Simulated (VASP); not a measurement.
## PtSe2: single point with HSE06

The system is PtSe2, a slab with vacuum.

```xyz
3
Lattice="3.5547 0.0000 0.0000 -1.7773 3.0784 0.0000 0.0000 0.0000 30.0621" Properties=species:S:1:pos:R:3 pbc="T T T"
Pt    0.0000    0.0000    9.0000
Se    0.0000    2.0523   10.4013
Se    1.7773    1.0261    7.5987
```

This cell differs from its parent crystal: strain -4.0%.

| Quantity | Value |
| --- | --- |
| Program | VASP 6.6.1 |
| Task | single point |
| Functional | HSE06 |
| Potentials or basis | VASP PAW PBE potentials, release 64 (Pt, Se) |
| Cutoff | 520 eV |
| k mesh | 6 × 6 × 1 |
| Occupations | gaussian, width 0.01 eV |
| Spin | no spin polarisation |
| Dipole correction | yes |
| Grid for exact exchange (PRECFOCK) | Normal |
| Further INCAR settings | ALGO = Normal; EDIFF = 1e-06; NBANDS = 18 |
| Share of exact exchange | 0.25 |
| Screening parameter | 0.2079 1/Å |

```
Largest force          : 0.298 eV/Å
Band gap on the k mesh : 1.93 eV (least direct gap 2.11 eV)
```

Forces in eV/Å, atoms in the order of the input:
```
Pt   0.000  0.000  0.000
Se   0.000  0.000 -0.298
Se   0.000  0.000  0.298
```

Levels at points of the mesh, in eV from the valence-band top:
```
           k point  band 7  band 8  band 9  band 10  band 11  band 12  band 13  band 14  band 15  band 16
(0.00, 0.00, 0.00)   -4.15   -2.47   -1.42     0.00     0.00     3.49     3.49     4.94     5.34     5.67
(0.50, 0.00, 0.00)   -3.45   -3.42   -2.83    -2.29    -2.02     3.01     3.16     5.22     6.61     7.88
```

Wall time 18 min on 1 thread of Intel(R) Xeon(R) Platinum 8488C (Sapphire Rapids), with other jobs on the host, peak memory 0.6 GiB.

Caveat: the cell differs from its parent crystal (strain -4.0%); the PAW data sets were made with another functional, which shifts forces and pressure a little; spin-orbit coupling is left out, which moves the levels of the heavy elements.
